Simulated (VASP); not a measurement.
# Ti (P6/mmm) in VASP: notebook

Ti is run at these levels: PBE; tasks: relaxation of cell and atoms, single point.

All numbers are computed with VASP 6.6.1; they aren't measurements. Logs are shortened: lines on timing, memory, paths and dates and some standing lists are left out, and cuts for length are marked.

## 1. The cell of the first run

The structure is hexagonal, space group P6/mmm (No. 191). The conventional cell has a = 2.903 Å, b = 2.903 Å, c = 2.426 Å, α = 90.00°, β = 90.00°, γ = 120.00°. Ti (site symmetry 6/mmm) has 8 Ti at 2.43 to 2.90 Å within 3.2 Å.

The cell was generated, and may not be a known phase.

## 2. Relaxation of cell and atoms, PBE

The input, INCAR:

```
SYSTEM = Ti
PREC = Accurate ; ENCUT = 600
EDIFF = 1E-6 ; ISMEAR = 0
SIGMA = 0.1 ; LREAL = .FALSE.
LASPH = .TRUE. ; NELM = 60
ALGO = Fast ; ISIF = 3
LWAVE = .FALSE. ; LCHARG = .FALSE.
GGA = PE ; IBRION = 2
NSW = 90 ; EDIFFG = -0.04
```

The input, KPOINTS:

```
Automatic mesh
0
G
  6 6 8
  0 0 0
```

The input, POSCAR:

```
Ti
1.0
    2.9034287051      0.0000000000      0.0000000000
   -1.4517143526      2.5144430167      0.0000000000
    0.0000000000      0.0000000000      2.4260492026
Ti
1
Direct
    0.0000000000      0.0000000000      0.0000000000
```

Potentials or basis: VASP PAW PBE potentials, release 64 (Ti_sv).

Run with:

```
$ cat potpaw_PBE.64/Ti_sv/POTCAR > POTCAR
$ mpirun -np 1 vasp_std > vasp.out
```

OUTCAR:

```text
SYSTEM = Ti
   PREC = Accurate
   ENCUT = 600
   EDIFF = 1E-6
   ISMEAR = 0
   LREAL = .FALSE.
   LASPH = .TRUE.
   NELM = 60
   ISIF = 3
   GGA = PE
   IBRION = 2
   NSW = 90
   EDIFFG = -0.04

 ion  position               nearest neighbor table
   1  0.000  0.000  0.000-

  LATTYP: Found a hexagonal cell.
 ALAT       =     2.9034287051
 C/A-ratio  =     0.8355807733

  Lattice vectors:

 A1 = (   2.9034287051,   0.0000000000,   0.0000000000)
 A2 = (  -1.4517143526,   2.5144430167,   0.0000000000)
 A3 = (   0.0000000000,   0.0000000000,   2.4260492026)

Analysis of symmetry for initial positions (statically):
=====================================================================
 Subroutine PRICEL returns:
 Original cell was already a primitive cell.

 Routine SETGRP: Setting up the symmetry group for a
 hexagonal supercell.

 Subroutine GETGRP returns: Found 24 space group operations
 (whereof 24 operations were pure point group operations)
 out of a pool of 24 trial point group operations.

The static configuration has the point symmetry D_6h.

Analysis of symmetry for dynamics (positions and initial velocities):
=====================================================================
 Subroutine PRICEL returns:
 Original cell was already a primitive cell.

 Routine SETGRP: Setting up the symmetry group for a
 hexagonal supercell.

 Subroutine GETGRP returns: Found 24 space group operations
 (whereof 24 operations were pure point group operations)
 out of a pool of 24 trial point group operations.

The dynamic configuration has the point symmetry D_6h.

 Subroutine INISYM returns: Found 24 space group operations
 (whereof 24 operations are pure point group operations),
 and found     1 'primitive' translations

----------------------------------------------------------------------------------------

                                     Primitive cell

  volume of cell :      17.7114

  direct lattice vectors                    reciprocal lattice vectors
     2.903428705  0.000000000  0.000000000     0.344420374  0.198851196  0.000000000
    -1.451714353  2.514443017  0.000000000     0.000000000  0.397702391  0.000000000
     0.000000000  0.000000000  2.426049203     0.000000000  0.000000000  0.412192794

  length of vectors
     2.903428705  2.903428705  2.426049203     0.397702391  0.397702391  0.412192794

  position of ions in fractional coordinates (direct lattice)
     0.000000000  0.000000000  0.000000000

  ion indices of the primitive-cell ions
   primitive index   ion index
                 1           1

----------------------------------------------------------------------------------------

 KPOINTS: Automatic mesh

Automatic generation of k-mesh.
 Grid dimensions read from file:
 generate k-points for:    6    6    8

 Generating k-lattice:

  Cartesian coordinates                     Fractional coordinates (reciprocal lattice)
     0.057403396  0.033141866  0.000000000     0.166666667 -0.000000000  0.000000000
     0.000000000  0.066283732  0.000000000     0.000000000  0.166666667  0.000000000
     0.000000000  0.000000000  0.051524099     0.000000000  0.000000000  0.125000000

  Length of vectors
     0.066283732  0.066283732  0.051524099

  Shift w.r.t. Gamma in fractional coordinates (k-lattice)
     0.000000000  0.000000000  0.000000000

 Subroutine IBZKPT returns following result:
 ===========================================

 Found     35 irreducible k-points:

 Following reciprocal coordinates:
            Coordinates               Weight
  0.000000  0.000000  0.000000      1.000000
  0.166667  0.000000  0.000000      6.000000
  0.333333  0.000000  0.000000      6.000000
  0.500000  0.000000  0.000000      3.000000
  0.166667  0.166667  0.000000      6.000000
  0.333333  0.166667  0.000000     12.000000
[... 16 lines left out ...]
  0.166667  0.000000  0.375000     12.000000
  0.333333  0.000000  0.375000     12.000000
 [... further k-points ...]
   k-points           NKPTS =     35   k-points in BZ     NKDIM =     35   number of bands    NBANDS=     10
   number of dos      NEDOS =    301   number of ions     NIONS =      1
   total plane-waves  NPLWV =  11520
   dimension x,y,z NGX =    24 NGY =   24 NGZ =   20
   dimension x,y,z NGXF=    48 NGYF=   48 NGZF=   40
   ions per type =               1
   NGX,Y,Z   is equivalent  to a cutoff of  13.74, 13.74, 13.71 a.u.
   NGXF,Y,Z  is equivalent  to a cutoff of  27.48, 27.48, 27.41 a.u.
 SYSTEM =  Ti
   PREC   = accura    normal or accurate (medium, high low for compatibility)
   ISTART =      0    job   : 0-new  1-cont  2-samecut
   ICHARG =      2    charge: 1-file 2-atom 10-const
   ISPIN  =      1    spin polarized calculation?
   LNONCOLLINEAR =      F non collinear calculations
   LSORBIT =      F    spin-orbit coupling
   LASPH  =      T    aspherical Exc in radial PAW
   ENCUT  =  600.0 eV  44.10 Ry    6.64 a.u.   5.80  5.80  4.85*2*pi/ulx,y,z
   NELM   =     60;   NELMIN=  2; NELMDL= -5     # of ELM steps
   EDIFF  = 0.1E-05   stopping-criterion for ELM
   LREAL  =      F    real-space projection
   EDIFFG = -.4E-01   stopping-criterion for IOM
   NSW    =     90    number of steps for IOM
   IBRION =      2    ionic relax: 0-MD 1-quasi-New 2-CG
   NFREE  =      1    steps in history (QN), initial steepest desc. (CG)
   ISIF   =      3    stress and relaxation
   ISYM   =      2    0-nonsym 1-usesym 2-fastsym
   POTIM  = 0.5000    time-step for ionic-motion
   TEBEG  =    0.0;   TEEND  =   0.0 temperature during run
   PSTRESS=    0.0 pullay stress
   NELECT =      12.0000    total number of electrons
   NUPDOWN=      -1.0000    fix difference up-down
   EMIN   =  10.00;   EMAX   =-10.00  energy-range for DOS
   EFERMI =   0.00;   METHOD = LEGACY
   ISMEAR =     0;   SIGMA  =   0.10  broadening in eV -4-tet -1-fermi 0-gaus
   EFERMI_NEDOS =   21; number of points for ismear=-14 and -15
   IALGO  =     68    algorithm
   IMIX   =      4    mixing-type and parameters
     AMIX     =   0.40;   BMIX     =  1.00
     AMIX_MAG =   1.60;   BMIX_MAG =  1.00
  volume/ion in A,a.u.               =      17.71       119.52
  Fermi-wavevector in a.u.,A,eV,Ry     =   1.437864  2.717168 28.129393  2.067452
  Thomas-Fermi vector in A             =   2.556894
   LORBIT       =      0    0 simple, 1 ext, 2 COOP (PROOUT), +10 PAW based schemes
   GGA     = PE    functional components
   LHFCALC =     F    Hartree Fock is set to
   AEXX    =    0.0000 exact exchange contribution
   IVDW    =     0    specifies the selected vdW correction
   LEPSILON=     F    determine dielectric tensor
   LRPA    =     F    only Hartree local field effects (RPA)
 conjugate gradient relaxation of ions
 non-spin polarized calculation
 RMM-DIIS sequential band-by-band and
 Gauss-broadening in eV      SIGMA  =   0.10
  energy-cutoff  :      600.00
  volume of cell :       17.71
 maximum number of plane-waves:       600
 NGX is ok and might be reduce to    24

--------------------------------------- Ionic step        1  -------------------------------------------

 number of electron      12.0000001 magnetization

 Free energy of the ion-electron system (eV)
  ---------------------------------------------------
  ext. energy  EPLUGINS =         0.00000000
  ---------------------------------------------------
  free energy    TOTEN  =        -7.39449808 eV

  energy without entropy =       -7.38798095  energy(sigma->0) =       -7.39123951

------------------------ aborting loop because EDIFF is reached ----------------------------------------

  FORCE on cell =-STRESS in cart. coord.  units (eV):
  Direction    XX          YY          ZZ          XY          YZ          ZX
  --------------------------------------------------------------------------------------
  -------------------------------------------------------------------------------------
  Total       -0.3327091     -0.3327091      0.8927712      0.0000000      0.0000000     -0.0000000
  in kB      -30.0969646    -30.0969646     80.7603449      0.0000000      0.0000000     -0.0000000
  external PRESSURE =       6.8554719 kB  Pullay stress =       0.0000000 kB
[... 86 lines left out ...]
  FREE ENERGIE OF THE ION-ELECTRON SYSTEM (eV)
  ---------------------------------------------------
  free  energy   TOTEN  =        -7.4223808313 eV

  energy  without entropy=       -7.4106995477  energy(sigma->0) =       -7.41654019

[... ionic steps 4 to 10 ...]

--------------------------------------- Ionic step       11  -------------------------------------------

 number of electron      12.0000004 magnetization

------------------------ aborting loop because EDIFF is reached ----------------------------------------

  FORCE on cell =-STRESS in cart. coord.  units (eV):
  Direction    XX          YY          ZZ          XY          YZ          ZX
  --------------------------------------------------------------------------------------
  -------------------------------------------------------------------------------------
  Total        0.0004866      0.0004866     -0.2207266     -0.0000000      0.0000000      0.0000000
  in kB        0.0439220      0.0439220    -19.9225027     -0.0000000      0.0000000      0.0000000
  external PRESSURE =      -6.6115529 kB  Pullay stress =       0.0000000 kB
[... 55 lines left out ...]
  energy  without entropy=       -7.4628237447  energy(sigma->0) =       -7.46529425

--------------------------------------- Ionic step       13  -------------------------------------------

 number of electron      12.0000005 magnetization

 Free energy of the ion-electron system (eV)
  ---------------------------------------------------
  ext. energy  EPLUGINS =         0.00000000
  ---------------------------------------------------
  free energy    TOTEN  =        -7.46797494 eV

  energy without entropy =       -7.46301811  energy(sigma->0) =       -7.46549653

 E-fermi :   7.9348     XC(G=0): -11.3794

 val. band max:        7.9316646512   @ k =   0.1667   0.1667   0.5000
 cond. band min:       7.9411976570   @ k =   0.1667   0.1667   0.2500
 fundamental gap:      0.0095330057
 Fermi energy:         7.9348255266

 k-point     1 :       0.0000    0.0000    0.0000
  band No.  band energies     occupation
      1     -48.6455      2.00000
      2     -24.5752      2.00000
      3     -24.3638      2.00000
      4     -24.3638      2.00000
      5       2.1221      2.00000
      6       6.6412      2.00000
      7       9.0666      0.00000
      8       9.0666      0.00000
      9      11.8300      0.00000
     10      11.8300      0.00000
[... 287 lines left out ...]
 k-point    24 :       0.3333    0.0000    0.3750
  band No.  band energies     occupation
      1     -48.4478      2.00000
      2     -25.0389      2.00000
      3     -24.9625      2.00000
      4     -24.4643      2.00000
      5       5.8267      2.00000
      6       7.0616      2.00000
      7      10.0388      0.00000
      8      10.0763      0.00000
      9      11.5063      0.00000
     10      11.5645      0.00000

 [... further k-points ...]
[... 5 lines left out ...]
  --------------------------------------------------------------------------------------
  -------------------------------------------------------------------------------------
  Total        0.0160505      0.0160505      0.0031559     -0.0000000      0.0000000      0.0000000
  in kB        1.4614796      1.4614796      0.2873605     -0.0000000      0.0000000      0.0000000
  external PRESSURE =       1.0701065 kB  Pullay stress =       0.0000000 kB
[... 16 lines left out ...]
  FREE ENERGIE OF THE ION-ELECTRON SYSTEM (eV)
  ---------------------------------------------------
  free  energy   TOTEN  =        -7.4679749443 eV

  energy  without entropy=       -7.4630181088  energy(sigma->0) =       -7.46549653

 reached required accuracy - stopping structural energy minimisation
```

Run time: 86 s. Hardware: 1 thread of AMD EPYC 9R45 (Zen 5), shared host; peak memory 0.11 GiB.

What came out:

* Free energy: -7.4680 eV
* Relaxed volume: 17.60 Å³/atom
* Relaxed cell: a = 2.736 Å, b = 2.736 Å, c = 2.715 Å, α = 90.00°, β = 90.00°, γ = 120.00°
* Space group after relaxing (to 0.1 Å): P6/mmm (No. 191)
* Energy gained by relaxing: 73.5 meV/atom
* Ionic steps: 13
* Pressure after relaxing: 0.1 GPa
* Band gap on the k mesh: zero (bands 6 and 7 overlap by 0.50 eV)

The path:
| step | energy change (eV) | largest force (eV/Å) | pressure (GPa) | volume (Å³) |
| --- | --- | --- | --- | --- |
| 1 | 0.0000 | 0.0000 | 0.69 | 17.71 |
| 2 | -0.0268 | 0.0000 | -0.73 | 17.89 |
| 3 | -0.0279 | 0.0000 | -0.90 | 17.91 |
| 4 | -0.0328 | 0.0000 | -1.33 | 17.96 |
| 5 | -0.0538 | 0.0000 | -1.95 | 18.04 |
| 6 | -0.0623 | 0.0000 | -2.06 | 18.16 |
| 7 | -0.0691 | 0.0000 | -2.79 | 18.12 |
| 8 | -0.0694 | 0.0000 | -2.47 | 18.12 |
| 9 | -0.0636 | 0.0000 | 2.74 | 17.17 |
| 10 | -0.0725 | 0.0000 | -0.69 | 17.76 |
| 11 | -0.0725 | 0.0000 | -0.66 | 17.75 |
| 12 | -0.0733 | 0.0000 | 0.07 | 17.52 |
| 13 | -0.0735 | 0.0000 | 0.11 | 17.60 |

Final structure:
```yaml
crystal:
  lattice:
    - [2.73571, 0.00000, 0.00000]
    - [-1.36786, 2.36920, 0.00000]
    - [0.00000, 0.00000, 2.71477]
  atoms:
    - { symbol: Ti, position: [0.00000, 0.00000, 0.00000] }
```

Caveat: the k points lie up to 0.44 Å⁻¹ apart in the final cell.

(Continued in part 2 of 2.)
